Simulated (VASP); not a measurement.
Wanted: the native input for a VASP 6.6.1 run.

```yaml
Task: single point
Functional: HSE06
Potentials_or_basis: VASP PAW PBE potentials, release 64 (Sn_d)
Cutoff: 520 eV
k_mesh: 4 × 4 × 4
Occupations: gaussian, width 0.1 eV
Spin: no spin polarisation
Dipole_correction: no
Grid_for_exact_exchange_PRECFOCK: Normal
Further_INCAR_settings: ALGO = Normal; EDIFF = 1e-06; NBANDS = 21
Share_of_exact_exchange: 0.25
Screening_parameter: 0.2079 1/Å
```

The system is Sn.

```
Sn
1.0
     0.00000    3.27017    3.27017
     3.27017    0.00000    3.27017
     3.27017    3.27017    0.00000
Sn
2
Cartesian
  0.0000 0.0000 0.0000
  1.6351 1.6351 1.6351
```

This isn't the form of Sn at room conditions, which is tetragonal (white tin).

One way to write it, as run:

POSCAR

```
Sn
1.0
    0.0000000000      3.2701710831      3.2701710831
    3.2701710831      0.0000000000      3.2701710831
    3.2701710831      3.2701710831      0.0000000000
Sn
2
Direct
    0.0000000000      0.0000000000      0.0000000000
    0.2500000000      0.2500000000      0.2500000000
```

INCAR.step1

```
SYSTEM = Sn
ALGO = Normal ; EDIFF = 1E-5
ENCUT = 520 ; GGA = PE
ISIF = 2 ; ISMEAR = 0
LASPH = .True. ; LCHARG = .False.
LREAL = .False. ; LWAVE = .True.
NBANDS = 21 ; NELM = 60
PREC = Accurate ; SIGMA = 0.1
```

INCAR.step2

```
SYSTEM = Sn
ALGO = Normal ; EDIFF = 1E-6
ENCUT = 520 ; GGA = PE
HFSCREEN = 0.2079 ; ISIF = 2
ISMEAR = 0 ; ISTART = 1
LASPH = .True. ; LCHARG = .False.
LHFCALC = .True. ; LREAL = .False.
LWAVE = .False. ; NBANDS = 21
NELM = 60 ; PREC = Accurate
PRECFOCK = Normal ; SIGMA = 0.1
```

KPOINTS

```
k-points
0
Gamma
  4 4 4
  0 0 0
```

Potentials or basis: VASP PAW PBE potentials, release 64 (Sn_d).

Command:

```console
$ cat potpaw_PBE.64/Sn_d/POTCAR > POTCAR
$ cp INCAR.step1 INCAR
$ mpirun -np 1 vasp_std > vasp.out
$ cp INCAR.step2 INCAR
$ mpirun -np 1 vasp_std > vasp.out
```

It gave:

```json
{"Pressure": "0.8 GPa", "Band gap on the k mesh": "zero (filled and empty bands touch)"}
```

Caveat: the k points lie up to 0.42 Å⁻¹ apart; the PAW data sets were made with another functional, which shifts forces and pressure a little; spin-orbit coupling is left out, which moves the levels of the heavy elements.

Run time: 35 min on 1 thread of Intel(R) Xeon(R) Platinum 8488C (Sapphire Rapids) (shared host), peak memory 0.31 GiB.
